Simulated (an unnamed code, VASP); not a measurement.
## Tl: VASP beside the unnamed code

```
Tl
1.0
     3.44154    0.00000    0.00000
    -1.72077    2.98046    0.00000
     0.00000    0.00000    5.57530
Tl
2
Direct
  0.33333 0.66667 0.25000
  0.66667 0.33333 0.75000
```

Alike in both runs: task relaxation of cell and atoms; functional PBEsol; k mesh 14 × 14 × 8; occupations fermi-dirac, width 0.08 eV; no spin polarisation.

```csv
,VASP,unnamed code
version,VASP 6.6.1,unnamed code
potentials or method,"VASP PAW PBE potentials, release 64 (Tl_d)","PAW with the unnamed code's default frozen-core files, scalar-relativistic"
plane-wave cutoff (eV),600,420
valence electrons in the cell,26,26
```

```csv
,VASP,unnamed code,unnamed code less VASP
relaxed volume (Å³/atom),28.60,28.59,-0.013
relaxed length of the cell vector where the two differ most in proportion (Å),5.527,5.523,-0.0034
```

VASP's potentials were made for PBE, not for PBEsol.

Neither program's run includes spin-orbit coupling.

How long it took:

|  | VASP | unnamed code |
| --- | --- | --- |
| wall time | not given | 24 s |
| run on | 1 core | 1 thread |
| processor | AMD EPYC 9R45 (Zen 5) | Arm Neoverse V1 |
| launch command | `mpirun -np 1 vasp_std > vasp.out` | `dft run input.yaml --threads 1 --pin off --max-ram 2048MiB --backend cpu --events-out ev --progress --plain --runs-dir out` |

Each time is that of a single run on a host shared with other jobs, which can slow it. The unnamed code's time covers its whole relaxation, of 5 steps. The unnamed code was a development build. These times show the scale of the cost.
